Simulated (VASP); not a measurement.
The system is Mo.

```
CELL_PARAMETERS angstrom
-1.57365 1.57365 1.57365
1.57365 -1.57365 1.57365
1.57365 1.57365 -1.57365
ATOMIC_POSITIONS crystal
Mo 0.00000 0.00000 0.00000
```

| Item | Value |
| --- | --- |
| Program | VASP 6.6.1 |
| Task | relaxation of cell and atoms |
| Functional | PBEsol |
| Potentials or basis | VASP PAW PBE potentials, release 64 (Mo_sv) |
| Cutoff | 500 eV |
| k mesh | 17 × 17 × 17 |
| Occupations | fermi-dirac, width 0.05 eV |
| Spin | no spin polarisation |

At the start: pressure -3.9 GPa; volume 15.59 Å³/atom.

**Question.** How do energy, volume and symmetry change on relaxing?

**Answer.** Over 3 steps the energy falls by 2.7 meV/atom and the volume is 15.37 Å³/atom (-1.4 %); space group Im-3m (No. 229, to 0.1 Å) before and after.

Step by step:
```
step  energy change (eV)  largest force (eV/Å)  pressure (GPa)  volume (Å³)
   1              0.0000                0.0000           -3.90        15.59
   2              0.0206                0.0000           12.55        14.75
   3             -0.0027                0.0000           -0.06        15.37
```

Final structure:
```
Mo
1.0
    -1.56625    1.56625    1.56625
     1.56625   -1.56625    1.56625
     1.56625    1.56625   -1.56625
Mo
1
Direct
  0.00000 0.00000 0.00000
```

Caveat: the PAW data sets were made with another functional, which shifts forces and pressure a little.

The PBEsol cell relaxation behind this needed 48 s of wall time on one MPI rank of Intel Xeon (Emerald Rapids). The command was `mpirun -np 1 vasp_std > vasp.out`. The host was shared with other jobs, which can slow a run.
